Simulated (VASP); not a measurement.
# MoSe2 (P6_3/mmc) in VASP: relaxation of the atoms with PBE

Aim: the relaxation of the atoms of MoSe2 with PBE.

All numbers are computed with VASP 6.6.1; they aren't measurements. Logs are shortened: lines on timing, memory, paths and dates and some standing lists are left out, and cuts for length are marked.

## (1) The cell of the first run

The structure is hexagonal, space group P6_3/mmc (No. 194). Conventional cell: a = 3.248 Å, b = 3.248 Å, c = 12.743 Å, α = 90.00°, β = 90.00°, γ = 120.00°. Within 3.3 Å of Mo (site symmetry -6m2) lie 6 Se at 2.50 Å and 6 Mo at 3.25 Å. Within 3.4 Å of Se (site symmetry 3m) lie 3 Mo at 2.50 Å and 7 Se at 3.25 to 3.31 Å.

## (2) Relaxation of the atoms, PBE

INCAR reads:

```
SYSTEM = MoSe2
  PREC = Accurate
  ENCUT = 450
  EDIFF = 1E-7
  ISMEAR = -1
  SIGMA = 0.01
  LREAL = Auto
  LASPH = .TRUE.
  NELM = 120
  ALGO = Normal
  ISIF = 2
  LWAVE = .FALSE.
  LCHARG = .FALSE.
  GGA = PE
  IBRION = 2
  NSW = 80
  EDIFFG = -0.01
  GGA_COMPAT = .FALSE.
  NELMIN = 4
  NCORE = 2
```

KPOINTS reads:

```
Automatic mesh
0
Gamma
  1 1 1
  0.25 0.25 0.25
```

POSCAR reads:

```
MoSe2
1.0
    9.7443176629      5.6258844258      0.0000000000
   -9.7443176629      5.6258844258      0.0000000000
    0.0000000000      0.0000000000     12.7432610369
Mo Se
24 48
Direct
    0.0000000000      0.1666666666      0.7500000000
    0.1666666666      0.0000000000      0.7500000000
    0.3333333334      0.3333333333      0.7500000000
    0.0000000000      0.3333333334      0.2500000000
    0.1666666666      0.1666666667      0.2500000000
    0.3333333334      0.0000000000      0.2500000000
    0.0000000000      0.6666666666      0.7500000000
    0.1666666666      0.5000000000      0.7500000000
    0.3333333334      0.8333333333      0.7500000000
    0.0000000000      0.8333333333      0.2500000000
    0.1666666666      0.6666666667      0.2500000000
    0.3333333334      0.5000000000      0.2500000000
    0.5000000000      0.1666666666      0.7500000000
    0.6666666666      0.0000000000      0.7500000000
    0.8333333333      0.3333333333      0.7500000000
    0.5000000000      0.3333333334      0.2500000000
    0.6666666666      0.1666666667      0.2500000000
    0.8333333333      0.0000000000      0.2500000000
    0.5000000000      0.6666666666      0.7500000000
    0.6666666666      0.5000000000      0.7500000000
    0.8333333333      0.8333333333      0.7500000000
    0.5000000000      0.8333333333      0.2500000000
    0.6666666666      0.6666666667      0.2500000000
    0.8333333333      0.5000000000      0.2500000000
    0.0000000000      0.3333333334      0.8800552954
    0.1666666666      0.1666666667      0.8800552954
    0.3333333334      0.0000000000      0.8800552954
    0.0000000000      0.1666666666      0.3800552954
    0.1666666666      0.0000000000      0.3800552954
    0.3333333334      0.3333333333      0.3800552954
    0.0000000000      0.3333333334      0.6199447046
    0.1666666666      0.1666666667      0.6199447046
    0.3333333334      0.0000000000      0.6199447046
    0.0000000000      0.1666666666      0.1199447046
    0.1666666666      0.0000000000      0.1199447046
    0.3333333334      0.3333333333      0.1199447046
    0.0000000000      0.8333333333      0.8800552954
    0.1666666666      0.6666666667      0.8800552954
    0.3333333334      0.5000000000      0.8800552954
    0.0000000000      0.6666666666      0.3800552954
    0.1666666666      0.5000000000      0.3800552954
    0.3333333334      0.8333333333      0.3800552954
    0.0000000000      0.8333333333      0.6199447046
    0.1666666666      0.6666666667      0.6199447046
    0.3333333334      0.5000000000      0.6199447046
    0.0000000000      0.6666666666      0.1199447046
    0.1666666666      0.5000000000      0.1199447046
    0.3333333334      0.8333333333      0.1199447046
    0.5000000000      0.3333333334      0.8800552954
    0.6666666666      0.1666666667      0.8800552954
    0.8333333333      0.0000000000      0.8800552954
    0.5000000000      0.1666666666      0.3800552954
    0.6666666666      0.0000000000      0.3800552954
    0.8333333333      0.3333333333      0.3800552954
    0.5000000000      0.3333333334      0.6199447046
    0.6666666666      0.1666666667      0.6199447046
    0.8333333333      0.0000000000      0.6199447046
    0.5000000000      0.1666666666      0.1199447046
    0.6666666666      0.0000000000      0.1199447046
    0.8333333333      0.3333333333      0.1199447046
    0.5000000000      0.8333333333      0.8800552954
    0.6666666666      0.6666666667      0.8800552954
    0.8333333333      0.5000000000      0.8800552954
    0.5000000000      0.6666666666      0.3800552954
    0.6666666666      0.5000000000      0.3800552954
    0.8333333333      0.8333333333      0.3800552954
    0.5000000000      0.8333333333      0.6199447046
    0.6666666666      0.6666666667      0.6199447046
    0.8333333333      0.5000000000      0.6199447046
    0.5000000000      0.6666666666      0.1199447046
    0.6666666666      0.5000000000      0.1199447046
    0.8333333333      0.8333333333      0.1199447046
```

Potentials or basis: VASP PAW PBE potentials, release 64 (Mo_sv, Se).

Launch:

```sh
cat potpaw_PBE.64/Mo_sv/POTCAR potpaw_PBE.64/Se/POTCAR > POTCAR
mpirun -np 8 vasp_std > vasp.out
```

OUTCAR:

```text
SYSTEM = MoSe2
   PREC = Accurate
   ENCUT = 450
   EDIFF = 1E-7
   ISMEAR = -1
   LREAL = Auto
   LASPH = .TRUE.
   NELM = 120
   ISIF = 2
   GGA = PE
   IBRION = 2
   NSW = 80
   EDIFFG = -0.01
   NELMIN = 4

 ion  position               nearest neighbor table
   1  0.000  0.167  0.750-  26 2.50  32 2.50  51 2.50  57 2.50  31 2.50  25 2.50   2 3.25  21 3.25
                            15 3.25  14 3.25   3 3.25   8 3.25
   2  0.167  0.000  0.750-  37 2.50  43 2.50  26 2.50  32 2.50  27 2.50  33 2.50   1 3.25   3 3.25
                            21 3.25  13 3.25   7 3.25   9 3.25
   3  0.333  0.333  0.750-  49 2.50  55 2.50  39 2.50  45 2.50  26 2.50  32 2.50  20 3.25  13 3.25
                             2 3.25  19 3.25   1 3.25   8 3.25
   4  0.000  0.333  0.250-  41 2.50  47 2.50  54 2.50  60 2.50  28 2.50  34 2.50   5 3.25  24 3.25
                            11 3.25  18 3.25  12 3.25  17 3.25
   5  0.167  0.167  0.250-  28 2.50  34 2.50  29 2.50  35 2.50  30 2.50  36 2.50   4 3.25  12 3.25
                            18 3.25  16 3.25  10 3.25   6 3.25
   6  0.333  0.000  0.250-  52 2.50  58 2.50  42 2.50  48 2.50  29 2.50  35 2.50  17 3.25  22 3.25
                            11 3.25  10 3.25  16 3.25   5 3.25
   7  0.000  0.667  0.750-  38 2.50  44 2.50  63 2.50  69 2.50  43 2.50  37 2.50   8 3.25  15 3.25
                            21 3.25   2 3.25  20 3.25   9 3.25
   8  0.167  0.500  0.750-  25 2.50  31 2.50  38 2.50  44 2.50  39 2.50  45 2.50   7 3.25   9 3.25
                            15 3.25   1 3.25  19 3.25   3 3.25
   9  0.333  0.833  0.750-  61 2.50  67 2.50  27 2.50  33 2.50  38 2.50  44 2.50  14 3.25  19 3.25
[... 86 lines left out ...]
 A1 = (   9.7443176629,   5.6258844258,   0.0000000000)
 A2 = (  -9.7443176629,   5.6258844258,   0.0000000000)
 A3 = (   0.0000000000,   0.0000000000,  12.7432610369)

Analysis of symmetry for initial positions (statically):
=====================================================================
 Subroutine PRICEL returns following result:

  LATTYP: Found a hexagonal cell.
 ALAT       =     3.2481058864
 C/A-ratio  =     3.9232899058

  Lattice vectors:

 A1 = (  -1.6240529412,  -2.8129422129,   0.0000000000)
 A2 = (   3.2481058863,   0.0000000000,   0.0000000000)
 A3 = (   0.0000000000,   0.0000000000,  12.7432610369)

  12 primitive cells build up your supercell.

 Routine SETGRP: Setting up the symmetry group for a
 hexagonal supercell.

 Subroutine GETGRP returns: Found 24 space group operations
 (whereof 12 operations were pure point group operations)
 out of a pool of 24 trial point group operations.

The static configuration has the point symmetry D_3d.
 The point group associated with its full space group is D_6h.

Analysis of symmetry for dynamics (positions and initial velocities):
=====================================================================
 Subroutine PRICEL returns following result:

  LATTYP: Found a hexagonal cell.
 ALAT       =     3.2481058864
 C/A-ratio  =     3.9232899058

  Lattice vectors:

 A1 = (  -1.6240529412,  -2.8129422129,   0.0000000000)
 A2 = (   3.2481058863,   0.0000000000,   0.0000000000)
 A3 = (   0.0000000000,   0.0000000000,  12.7432610369)

  12 primitive cells build up your supercell.

 Routine SETGRP: Setting up the symmetry group for a
 hexagonal supercell.

 Subroutine GETGRP returns: Found 24 space group operations
 (whereof 12 operations were pure point group operations)
 out of a pool of 24 trial point group operations.

The dynamic configuration has the point symmetry D_3d.
 The point group associated with its full space group is D_6h.

 Subroutine INISYM returns: Found 24 space group operations
 (whereof 12 operations are pure point group operations),
 and found    12 'primitive' translations

----------------------------------------------------------------------------------------

                                     Primitive cell

[... 42 lines left out ...]
  Length of vectors
     0.102623912  0.102623912  0.078472849

  Shift w.r.t. Gamma in fractional coordinates (k-lattice)
     0.250000000  0.250000000  0.250000000

 Subroutine IBZKPT returns following result:
 ===========================================

 Found      1 irreducible k-points:

 Following reciprocal coordinates:
            Coordinates               Weight
  0.250000  0.250000  0.250000     12.000000
   k-points           NKPTS =      1   k-points in BZ     NKDIM =      1   number of bands    NBANDS=    376
   number of dos      NEDOS =    301   number of ions     NIONS =     72
   total plane-waves  NPLWV = 576000
   dimension x,y,z NGX =    80 NGY =   80 NGZ =   90
   dimension x,y,z NGXF=   160 NGYF=  160 NGZF=  180
   ions per type =              24  48
   NGX,Y,Z   is equivalent  to a cutoff of  11.82, 11.82, 11.74 a.u.
   NGXF,Y,Z  is equivalent  to a cutoff of  23.64, 23.64, 23.48 a.u.
 SYSTEM =  MoSe2
   PREC   = accura    normal or accurate (medium, high low for compatibility)
   ISTART =      0    job   : 0-new  1-cont  2-samecut
   ICHARG =      2    charge: 1-file 2-atom 10-const
   ISPIN  =      1    spin polarized calculation?
   LNONCOLLINEAR =      F non collinear calculations
   LSORBIT =      F    spin-orbit coupling
   LASPH  =      T    aspherical Exc in radial PAW
   ENCUT  =  450.0 eV  33.07 Ry    5.75 a.u.  19.46 19.46 22.04*2*pi/ulx,y,z
   NELM   =    120;   NELMIN=  4; NELMDL= -5     # of ELM steps
   EDIFF  = 0.1E-06   stopping-criterion for ELM
   LREAL  =      T    real-space projection
   EDIFFG = -.1E-01   stopping-criterion for IOM
   NSW    =     80    number of steps for IOM
   IBRION =      2    ionic relax: 0-MD 1-quasi-New 2-CG
   NFREE  =      1    steps in history (QN), initial steepest desc. (CG)
   ISIF   =      2    stress and relaxation
   ISYM   =      2    0-nonsym 1-usesym 2-fastsym
   POTIM  = 0.5000    time-step for ionic-motion
   TEBEG  =    0.0;   TEEND  =   0.0 temperature during run
   PSTRESS=    0.0 pullay stress
   NELECT =     624.0000    total number of electrons
   NUPDOWN=      -1.0000    fix difference up-down
   EMIN   =  10.00;   EMAX   =-10.00  energy-range for DOS
   EFERMI =   0.00;   METHOD = LEGACY
   ISMEAR =    -1;   SIGMA  =   0.01  broadening in eV -4-tet -1-fermi 0-gaus
   EFERMI_NEDOS =   21; number of points for ismear=-14 and -15
   IALGO  =     38    algorithm
   IMIX   =      4    mixing-type and parameters
     AMIX     =   0.40;   BMIX     =  1.00
     AMIX_MAG =   1.60;   BMIX_MAG =  1.00
  volume/ion in A,a.u.               =      19.41       130.95
  Fermi-wavevector in a.u.,A,eV,Ry     =   1.251369  2.364745 21.305698  1.565925
  Thomas-Fermi vector in A             =   2.385320
   LORBIT       =      0    0 simple, 1 ext, 2 COOP (PROOUT), +10 PAW based schemes
   GGA     = PE    functional components
   LHFCALC =     F    Hartree Fock is set to
   AEXX    =    0.0000 exact exchange contribution
   IVDW    =     0    specifies the selected vdW correction
   LEPSILON=     F    determine dielectric tensor
   LRPA    =     F    only Hartree local field effects (RPA)
 conjugate gradient relaxation of ions
 non-spin polarized calculation
  energy-cutoff  :      450.00
  volume of cell :     1397.18
 maximum number of plane-waves:     30268
 NGX is ok and might be reduce to    80

--------------------------------------- Ionic step        1  -------------------------------------------

 number of electron     624.0000102 magnetization

 Free energy of the ion-electron system (eV)
  ---------------------------------------------------
  ext. energy  EPLUGINS =         0.00000000
  ---------------------------------------------------
  free energy    TOTEN  =      -477.97197325 eV

  energy without entropy =     -477.97197325  energy(sigma->0) =     -477.97197325

------------------------ aborting loop because EDIFF is reached ----------------------------------------

  FORCE on cell =-STRESS in cart. coord.  units (eV):
  Direction    XX          YY          ZZ          XY          YZ          ZX
  --------------------------------------------------------------------------------------
  -------------------------------------------------------------------------------------
  Total       64.4210898     64.4210898     71.2893679      0.0000000      0.0000000      0.0000000
  in kB       73.8730168     73.8730168     81.7490157      0.0000000      0.0000000      0.0000000
  external PRESSURE =      76.4983498 kB  Pullay stress =       0.0000000 kB
[... 199 lines left out ...]
--------------------------------------- Ionic step        3  -------------------------------------------

 number of electron     624.0000041 magnetization

 Free energy of the ion-electron system (eV)
  ---------------------------------------------------
  ext. energy  EPLUGINS =         0.00000000
  ---------------------------------------------------
  free energy    TOTEN  =      -478.28215726 eV

  energy without entropy =     -478.28215726  energy(sigma->0) =     -478.28215726

 E-fermi :   6.8225     XC(G=0): -10.9260

 val. band max:        6.4798407645   @ k =   0.2500   0.2500   0.2500
 cond. band min:       8.0256400523   @ k =   0.2500   0.2500   0.2500
 fundamental gap:      1.5457992878
 Fermi energy:         6.8225045188

 k-point     1 :       0.2500    0.2500    0.2500
  band No.  band energies     occupation
      1     -54.2350      2.00000
      2     -54.2350      2.00000
      3     -54.2300      2.00000
      4     -54.2300      2.00000
      5     -54.2300      2.00000
      6     -54.2300      2.00000
[... 316 lines left out ...]
    323       8.4263      0.00000
    324       8.5330      0.00000
 [bands above 324 left out]

------------------------ aborting loop because EDIFF is reached ----------------------------------------

  FORCE on cell =-STRESS in cart. coord.  units (eV):
  Direction    XX          YY          ZZ          XY          YZ          ZX
  --------------------------------------------------------------------------------------
  -------------------------------------------------------------------------------------
  Total       51.1663941     51.1663941     37.0124741     -0.0000000      0.0000000      0.0000000
  in kB       58.6735789     58.6735789     42.4429815     -0.0000000      0.0000000      0.0000000
  external PRESSURE =      53.2633797 kB  Pullay stress =       0.0000000 kB
[... 87 lines left out ...]
  FREE ENERGIE OF THE ION-ELECTRON SYSTEM (eV)
  ---------------------------------------------------
  free  energy   TOTEN  =      -478.2821572615 eV

  energy  without entropy=     -478.2821572615  energy(sigma->0) =     -478.28215726

 reached required accuracy - stopping structural energy minimisation
```

Wall time 8.3 min (8 MPI ranks of AMD EPYC 7R13 (Zen 3), shared host); peak memory 0.33 GiB.

What came out:

```
Free energy               : -478.2822 eV
Energy gained by relaxing : 4.3 meV/atom
Ionic steps               : 3
Pressure after relaxing   : 5.3 GPa
Band gap on the k mesh    : 1.55 eV
```

Forces in eV/Å, atoms in the order of the input:
```
Mo   0.000  0.000  0.000
Mo   0.000  0.000  0.000
Mo   0.000  0.000  0.000
Mo   0.000  0.000  0.000
Mo   0.000  0.000  0.000
Mo   0.000  0.000  0.000
Mo   0.000  0.000  0.000
Mo   0.000  0.000  0.000
Mo   0.000  0.000  0.000
Mo   0.000  0.000  0.000
Mo   0.000  0.000  0.000
Mo   0.000  0.000  0.000
Mo   0.000  0.000  0.000
Mo   0.000  0.000  0.000
Mo   0.000  0.000  0.000
Mo   0.000  0.000  0.000
Mo   0.000  0.000  0.000
Mo   0.000  0.000  0.000
Mo   0.000  0.000  0.000
Mo   0.000  0.000  0.000
Mo   0.000  0.000  0.000
Mo   0.000  0.000  0.000
Mo   0.000  0.000  0.000
Mo   0.000  0.000  0.000
Se   0.000  0.000 -0.002
Se   0.000  0.000 -0.002
Se   0.000  0.000 -0.002
Se   0.000  0.000 -0.002
Se   0.000  0.000 -0.002
Se   0.000  0.000 -0.002
Se   0.000  0.000  0.002
Se   0.000  0.000  0.002
Se   0.000  0.000  0.002
Se   0.000  0.000  0.002
Se   0.000  0.000  0.002
Se   0.000  0.000  0.002
Se   0.000  0.000 -0.002
Se   0.000  0.000 -0.002
Se   0.000  0.000 -0.002
Se   0.000  0.000 -0.002
Se   0.000  0.000 -0.002
Se   0.000  0.000 -0.002
Se   0.000  0.000  0.002
Se   0.000  0.000  0.002
Se   0.000  0.000  0.002
Se   0.000  0.000  0.002
Se   0.000  0.000  0.002
Se   0.000  0.000  0.002
Se   0.000  0.000 -0.002
Se   0.000  0.000 -0.002
Se   0.000  0.000 -0.002
Se   0.000  0.000 -0.002
Se   0.000  0.000 -0.002
Se   0.000  0.000 -0.002
Se   0.000  0.000  0.002
Se   0.000  0.000  0.002
Se   0.000  0.000  0.002
Se   0.000  0.000  0.002
Se   0.000  0.000  0.002
Se   0.000  0.000  0.002
Se   0.000  0.000 -0.002
Se   0.000  0.000 -0.002
Se   0.000  0.000 -0.002
Se   0.000  0.000 -0.002
Se   0.000  0.000 -0.002
Se   0.000  0.000 -0.002
Se   0.000  0.000  0.002
Se   0.000  0.000  0.002
Se   0.000  0.000  0.002
Se   0.000  0.000  0.002
Se   0.000  0.000  0.002
Se   0.000  0.000  0.002
```

Stress tensor (GPa, compression positive):
```
5.87 0.00 0.00
0.00 5.87 0.00
0.00 0.00 4.24
```

Step by step:
```tsv
step	energy change (eV)	largest force (eV/Å)	pressure (GPa)
1	0.0000	0.4856	7.65
2	-0.3050	0.0632	5.64
3	-0.3102	0.0021	5.33
```

Final structure:
```
Mo Se
1.0
     9.74432    5.62588    0.00000
    -9.74432    5.62588    0.00000
     0.00000    0.00000   12.74326
Mo Se
24 48
Direct
  0.00000 0.16667 0.75000
  0.16667 0.00000 0.75000
  0.33333 0.33333 0.75000
  0.00000 0.33333 0.25000
  0.16667 0.16667 0.25000
  0.33333 0.00000 0.25000
  0.00000 0.66667 0.75000
  0.16667 0.50000 0.75000
  0.33333 0.83333 0.75000
  0.00000 0.83333 0.25000
  0.16667 0.66667 0.25000
  0.33333 0.50000 0.25000
  0.50000 0.16667 0.75000
  0.66667 0.00000 0.75000
  0.83333 0.33333 0.75000
  0.50000 0.33333 0.25000
  0.66667 0.16667 0.25000
  0.83333 0.00000 0.25000
  0.50000 0.66667 0.75000
  0.66667 0.50000 0.75000
  0.83333 0.83333 0.75000
  0.50000 0.83333 0.25000
  0.66667 0.66667 0.25000
  0.83333 0.50000 0.25000
  0.00000 0.33333 0.88218
  0.16667 0.16667 0.88218
  0.33333 0.00000 0.88218
  0.00000 0.16667 0.38218
  0.16667 0.00000 0.38218
  0.33333 0.33333 0.38218
  0.00000 0.33333 0.61782
  0.16667 0.16667 0.61782
  0.33333 0.00000 0.61782
  0.00000 0.16667 0.11782
  0.16667 0.00000 0.11782
  0.33333 0.33333 0.11782
  0.00000 0.83333 0.88218
  0.16667 0.66667 0.88218
  0.33333 0.50000 0.88218
  0.00000 0.66667 0.38218
  0.16667 0.50000 0.38218
  0.33333 0.83333 0.38218
  0.00000 0.83333 0.61782
  0.16667 0.66667 0.61782
  0.33333 0.50000 0.61782
  0.00000 0.66667 0.11782
  0.16667 0.50000 0.11782
  0.33333 0.83333 0.11782
  0.50000 0.33333 0.88218
  0.66667 0.16667 0.88218
  0.83333 0.00000 0.88218
  0.50000 0.16667 0.38218
  0.66667 0.00000 0.38218
  0.83333 0.33333 0.38218
  0.50000 0.33333 0.61782
  0.66667 0.16667 0.61782
  0.83333 0.00000 0.61782
  0.50000 0.16667 0.11782
  0.66667 0.00000 0.11782
  0.83333 0.33333 0.11782
  0.50000 0.83333 0.88218
  0.66667 0.66667 0.88218
  0.83333 0.50000 0.88218
  0.50000 0.66667 0.38218
  0.66667 0.50000 0.38218
  0.83333 0.83333 0.38218
  0.50000 0.83333 0.61782
  0.66667 0.66667 0.61782
  0.83333 0.50000 0.61782
  0.50000 0.66667 0.11782
  0.66667 0.50000 0.11782
  0.83333 0.83333 0.11782
```

Caveat: the k points lie up to 0.64 Å⁻¹ apart; a shifted mesh leaves out Γ, where band edges can lie; this functional lacks dispersion, which binds layers or chains, so the pressure and a relaxed spacing across them are unreliable. A k mesh can miss the band edges.
